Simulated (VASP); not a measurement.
# Rh (Fm-3m) in VASP: single point with PBE

Aim: the single point of Rh with PBE.

Everything below comes from runs of VASP 6.6.1. Logs are shortened: lines on timing, memory, paths and dates and some standing lists are left out, and cuts for length are marked.

## (1) The cell of the first run

The structure is cubic, space group Fm-3m (No. 225). The conventional cell has a = 3.796 Å, b = 3.796 Å, c = 3.796 Å, α = 90.00°, β = 90.00°, γ = 90.00°. Within 3.5 Å of Rh (site symmetry m-3m) lie 12 Rh at 2.68 Å.

## (2) Single point, PBE, non-collinear spin, zero start, spin-orbit coupling

Contents of INCAR:

```
PREC = Accurate
ENCUT = 500
EDIFF = 1E-6
ISMEAR = 1
SIGMA = 0.1
LREAL = F
LASPH = T
NELM = 200
ALGO = Normal
ISIF = 2
LWAVE = F
LCHARG = F
MAGMOM = 0 0 0
LORBIT = 11
LSORBIT = T
GGA_COMPAT = F
LORBMOM = T
LMAXMIX = 4
GGA = PE
NBANDS = 26
```

Contents of KPOINTS:

```
regular mesh
0
Gamma
  14 14 14
```

Contents of POSCAR:

```
Rh
1.0
    0.0000000000      1.8978500000      1.8978500000
    1.8978500000      0.0000000000      1.8978500000
    1.8978500000      1.8978500000      0.0000000000
Rh
1
Direct
    0.0000000000      0.0000000000      0.0000000000
```

Potentials or basis: VASP PAW PBE potentials, release 64 (Rh_pv).

On the command line:

```console
> cat potpaw_PBE.64/Rh_pv/POTCAR > POTCAR
> mpirun -np 1 vasp_ncl > vasp.out
```

OUTCAR:

```text
PREC = Accurate
   ENCUT = 500
   EDIFF = 1E-6
   ISMEAR = 1
   LREAL = F
   LASPH = T
   NELM = 200
   ISIF = 2
   LORBIT = 11
   LSORBIT = T
   GGA = PE

 ion  position               nearest neighbor table
   1  0.000  0.000  0.000-

  LATTYP: Found a face centered cubic cell.
 ALAT       =     3.7957000000

  Lattice vectors:

 A1 = (   0.0000000000,   1.8978500000,   1.8978500000)
 A2 = (   1.8978500000,   0.0000000000,   1.8978500000)
 A3 = (   1.8978500000,   1.8978500000,   0.0000000000)

Analysis of symmetry for initial positions (statically):
=====================================================================
 Subroutine PRICEL returns:
 Original cell was already a primitive cell.

 Routine SETGRP: Setting up the symmetry group for a
 face centered cubic supercell.

 Subroutine GETGRP returns: Found 48 space group operations
 (whereof 48 operations were pure point group operations)
 out of a pool of 48 trial point group operations.

The static configuration has the point symmetry O_h .

Analysis of symmetry for dynamics (positions and initial velocities):
=====================================================================
 Subroutine PRICEL returns:
 Original cell was already a primitive cell.

 Routine SETGRP: Setting up the symmetry group for a
 face centered cubic supercell.

 Subroutine GETGRP returns: Found 48 space group operations
 (whereof 48 operations were pure point group operations)
 out of a pool of 48 trial point group operations.

The dynamic configuration has the point symmetry O_h .

Analysis of structural, dynamic, and magnetic symmetry:
=====================================================================
 Subroutine PRICEL returns:
 Original cell was already a primitive cell.

 Routine SETGRP: Setting up the symmetry group for a
 face centered cubic supercell.

 Subroutine GETGRP returns: Found 48 space group operations
 (whereof 48 operations were pure point group operations)
 out of a pool of 48 trial point group operations.

The overall configuration has the point symmetry O_h .

 Subroutine INISYM returns: Found 48 space group operations
 (whereof 48 operations are pure point group operations),
 and found     1 'primitive' translations

----------------------------------------------------------------------------------------

                                     Primitive cell

  volume of cell :      13.6715

  direct lattice vectors                    reciprocal lattice vectors
     0.000000000  1.897850000  1.897850000    -0.263456016  0.263456016  0.263456016
     1.897850000  0.000000000  1.897850000     0.263456016 -0.263456016  0.263456016
     1.897850000  1.897850000  0.000000000     0.263456016  0.263456016 -0.263456016

  length of vectors
     2.683965209  2.683965209  2.683965209     0.456319205  0.456319205  0.456319205

  position of ions in fractional coordinates (direct lattice)
     0.000000000  0.000000000  0.000000000

  ion indices of the primitive-cell ions
   primitive index   ion index
                 1           1

----------------------------------------------------------------------------------------

 KPOINTS: regular mesh

Automatic generation of k-mesh.
 Grid dimensions read from file:
 generate k-points for:   14   14   14

 Generating k-lattice:

  Cartesian coordinates                     Fractional coordinates (reciprocal lattice)
    -0.018818287  0.018818287  0.018818287     0.071428571  0.000000000  0.000000000
     0.018818287 -0.018818287  0.018818287     0.000000000  0.071428571  0.000000000
     0.018818287  0.018818287 -0.018818287     0.000000000  0.000000000  0.071428571

  Length of vectors
[... 47 lines left out ...]
   ISTART =      0    job   : 0-new  1-cont  2-samecut
   ICHARG =      2    charge: 1-file 2-atom 10-const
   ISPIN  =      1    spin polarized calculation?
   LNONCOLLINEAR =      T non collinear calculations
   LSORBIT =      T    spin-orbit coupling
   LASPH  =      T    aspherical Exc in radial PAW
   ENCUT  =  500.0 eV  36.75 Ry    6.06 a.u.   4.89  4.89  4.89*2*pi/ulx,y,z
   NELM   =    200;   NELMIN=  2; NELMDL= -5     # of ELM steps
   EDIFF  = 0.1E-05   stopping-criterion for ELM
   LREAL  =      F    real-space projection
   EDIFFG = 0.1E-04   stopping-criterion for IOM
   NSW    =      0    number of steps for IOM
   IBRION =     -1    ionic relax: 0-MD 1-quasi-New 2-CG
   NFREE  =      0    steps in history (QN), initial steepest desc. (CG)
   ISIF   =      2    stress and relaxation
   ISYM   =      2    0-nonsym 1-usesym 2-fastsym
   POTIM  = 0.5000    time-step for ionic-motion
   TEBEG  =    0.0;   TEEND  =   0.0 temperature during run
   PSTRESS=    0.0 pullay stress
   NELECT =      15.0000    total number of electrons
   NUPDOWN=      -1.0000    fix difference up-down
   EMIN   =  10.00;   EMAX   =-10.00  energy-range for DOS
   EFERMI =   0.00;   METHOD = LEGACY
   ISMEAR =     1;   SIGMA  =   0.10  broadening in eV -4-tet -1-fermi 0-gaus
   EFERMI_NEDOS =   21; number of points for ismear=-14 and -15
   IALGO  =     38    algorithm
   IMIX   =      4    mixing-type and parameters
     AMIX     =   0.40;   BMIX     =  1.00
     AMIX_MAG =   1.60;   BMIX_MAG =  1.00
  volume/ion in A,a.u.               =      13.67        92.26
  Fermi-wavevector in a.u.,A,eV,Ry     =   1.688496  3.190795 38.790465  2.851019
  Thomas-Fermi vector in A             =   2.770792
   LORBIT       =     11    0 simple, 1 ext, 2 COOP (PROOUT), +10 PAW based schemes
   GGA     = PE    functional components
   LHFCALC =     F    Hartree Fock is set to
   AEXX    =    0.0000 exact exchange contribution
   IVDW    =     0    specifies the selected vdW correction
   LEPSILON=     F    determine dielectric tensor
   LRPA    =     F    only Hartree local field effects (RPA)
 Methfessel and Paxton  Order N= 1 SIGMA  =   0.10
  energy-cutoff  :      500.00
  volume of cell :       13.67
 maximum number of plane-waves:       712
   NGX =  9   NGY =  9   NGZ =  9

 number of electron      15.0000007 magnetization       0.0000000     -0.0000000      0.0000000

 number of electron      15.0000007 magnetization      -0.0000000     -0.0000000     -0.0000000

 number of electron      15.0000007 magnetization       0.0000000      0.0000000      0.0000000

 Free energy of the ion-electron system (eV)
  ---------------------------------------------------
  ext. energy  EPLUGINS =         0.00000000
  ---------------------------------------------------
  free energy    TOTEN  =        -7.40491494 eV

  energy without entropy =       -7.40409973  energy(sigma->0) =       -7.40464320

 E-fermi :  11.9769     XC(G=0): -14.0661

 val. band max:       11.9627103053   @ k =   0.4286   0.3571   0.0000
 cond. band min:      11.9837177996   @ k =  -0.2857   0.3571   0.0714
 fundamental gap:      0.0210074943
 Fermi energy:        11.9769143597

 k-point     1 :       0.0000    0.0000    0.0000
  band No.  band energies     occupation
      1     -36.9582      1.00000
      2     -36.9582      1.00000
      3     -33.1050      1.00000
      4     -33.1050      1.00000
      5     -33.1050      1.00000
      6     -33.1050      1.00000
[... 685 lines left out ...]
     25      32.7292      0.00000
     26      32.7292      0.00000

 [... further k-points ...]

------------------------ aborting loop because EDIFF is reached ----------------------------------------

  FORCE on cell =-STRESS in cart. coord.  units (eV):
  Direction    XX          YY          ZZ          XY          YZ          ZX
  --------------------------------------------------------------------------------------
  -------------------------------------------------------------------------------------
  Total        0.6681262      0.6681262      0.6681262      0.0000000      0.0000000      0.0000000
  in kB       78.2984932     78.2984932     78.2984932      0.0000000      0.0000000      0.0000000
  external PRESSURE =      78.2984932 kB  Pullay stress =       0.0000000 kB

 VOLUME and BASIS-vectors are now :
 -----------------------------------------------------------------------------
  energy-cutoff  :      500.00
  volume of cell :       13.67
      direct lattice vectors                 reciprocal lattice vectors
     0.000000000  1.897850000  1.897850000    -0.263456016  0.263456016  0.263456016
     1.897850000  0.000000000  1.897850000     0.263456016 -0.263456016  0.263456016
     1.897850000  1.897850000  0.000000000     0.263456016  0.263456016 -0.263456016

 POSITION                                       TOTAL-FORCE (eV/Angst)
 -----------------------------------------------------------------------------------
      0.00000      0.00000      0.00000        -0.000000      0.000000      0.000000
 -----------------------------------------------------------------------------------
    total drift:                                0.000000     -0.000000      0.000000

  FREE ENERGIE OF THE ION-ELECTRON SYSTEM (eV)
  ---------------------------------------------------
  free  energy   TOTEN  =        -7.4049149379 eV

  energy  without entropy=       -7.4040997252  energy(sigma->0) =       -7.40464320

 orbital moment (x)

 # of ion     p       d       tot
 ----------------------------------------
  1         0.000   0.000   0.000
 ----------------------------------------
            0.000   0.000   0.000

 orbital moment (y)

 # of ion     p       d       tot
 ----------------------------------------
  1         0.000  -0.000  -0.000
 ----------------------------------------
            0.000  -0.000  -0.000

 orbital moment (z)

 # of ion     p       d       tot
 ----------------------------------------
  1         0.000  -0.000  -0.000
 ----------------------------------------
            0.000  -0.000  -0.000

 Spin-Orbit-Coupling matrix elements

 Ion:    1  E_soc:     -0.3088540
 l=   1
     0.0000000    -0.0413120    -0.0413120
    -0.0413120     0.0000000    -0.0413120
    -0.0413120    -0.0413120     0.0000000
 l=   2
     0.0000000    -0.0017184     0.0000000    -0.0017184    -0.0084452
    -0.0017184     0.0000000    -0.0063339    -0.0017184    -0.0021113
     0.0000000    -0.0063339     0.0000000    -0.0063339     0.0000000
    -0.0017184    -0.0017184    -0.0063339     0.0000000    -0.0021113
    -0.0084452    -0.0021113     0.0000000    -0.0021113     0.0000000
 l=   3
     0.0000000     0.0000000     0.0000000     0.0000000     0.0000000     0.0000000     0.0000000
     0.0000000     0.0000000     0.0000000     0.0000000     0.0000000     0.0000000     0.0000000
     0.0000000     0.0000000     0.0000000     0.0000000     0.0000000     0.0000000     0.0000000
     0.0000000     0.0000000     0.0000000     0.0000000     0.0000000     0.0000000     0.0000000
     0.0000000     0.0000000     0.0000000     0.0000000     0.0000000     0.0000000     0.0000000
     0.0000000     0.0000000     0.0000000     0.0000000     0.0000000     0.0000000     0.0000000
     0.0000000     0.0000000     0.0000000     0.0000000     0.0000000     0.0000000     0.0000000

 total charge

# of ion       s       p       d       tot
------------------------------------------
    1        0.414   6.305   7.084  13.803

 magnetization (x)

# of ion       s       p       d       tot
------------------------------------------
    1       -0.000   0.000   0.000  -0.000

 magnetization (y)

# of ion       s       p       d       tot
------------------------------------------
    1       -0.000   0.000   0.000  -0.000

 magnetization (z)

# of ion       s       p       d       tot
------------------------------------------
    1        0.000   0.000   0.000   0.000
```

Run time: 46 s. Hardware: 1 thread of Intel Xeon (Emerald Rapids), shared host; peak memory 0.19 GiB.

Results:

| Quantity | Value |
| --- | --- |
| Free energy | -7.4049 eV |
| Pressure | 7.8 GPa |
| Net moment | 0.00 μB per cell |
| Valence electrons inside the program's atomic spheres | Rh 13.80 |

Moments on the atoms (μB; x, y, z):
```
Rh  0.00 0.00 0.00
```

Caveat: the cell stands under pressure.
